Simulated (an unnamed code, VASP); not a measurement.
# MnSi15: VASP beside the unnamed code

```
Mn Si
1.0
     0.00000    5.43700    5.43700
     5.43700    0.00000    5.43700
     5.43700    5.43700    0.00000
Mn Si
1 15
Cartesian
  10.8740 5.4370 5.4370
  8.1555 8.1555 10.8698
  8.1555 10.8698 8.1555
  5.4412 8.1555 8.1555
  10.8698 8.1555 8.1555
  8.1555 5.4412 8.1555
  8.1555 8.1555 5.4412
  5.4370 5.4370 5.4370
  1.4015 1.4015 1.4015
  4.0355 4.0355 1.4015
  4.0355 1.4015 4.0355
  6.7939 4.0801 4.0801
  1.4015 4.0355 4.0355
  4.0801 6.7939 4.0801
  4.0801 4.0801 6.7939
  6.7939 6.7939 6.7939
```

Alike in both runs: task single point; functional PBEsol; k mesh 3 × 3 × 3; occupations gaussian, width 0.05 eV; collinear spin; Hubbard terms Mn d U = 3.5 eV.

|  | VASP | unnamed code |
| --- | --- | --- |
| version | VASP 6.6.1 | unnamed code |
| potentials or method | VASP PAW PBE potentials, release 64 (Mn_pv, Si) | scalar-relativistic, plane waves, PAW |
| plane-wave cutoff (eV) | 500 | 420 |
| valence electrons in the cell | 73 | 75 |

```tsv
	VASP	unnamed code	unnamed code less VASP
gap on the k mesh at the Fermi level (eV)	none	none	-
pressure (GPa)	1.5	1.4	-0.05
rms of the force components (eV/Å)	0.007	0.002	-0.0044
net moment per atom (μB)	0.24	0.24	0.000
size of the moment on the site where the two differ most (μB)	4.00	3.83	-0.173
```

VASP's potentials were made for PBE, not for PBEsol. Site moments also hang on the region over which each program counts them. The programs project onto different local orbitals, so the same U acts differently, and such runs can settle in different states. Atom by atom the forces differ by 0.007 eV/Å (rms over components). A gap of «none» marks a metal or a gap that the smearing closes. VASP's potentials hold 73 valence electrons a cell and the unnamed code's 75, so a difference there can come from the potentials and not from the codes. The unnamed code's warnings: filled band counts differ across k points.

Time and hardware:

- unnamed code: 2.1 s of wall time on 4 threads of an AMD EPYC 9R45 (Zen 5), started by `dft run input.yaml --threads 4 --pin off --max-ram 8192MiB --backend cpu --events-out ev --progress --plain --runs-dir out`.

Each run was timed once on a host shared with other jobs, which can slow it. A run may also have computed things that aren't shown. The unnamed code was a development build.
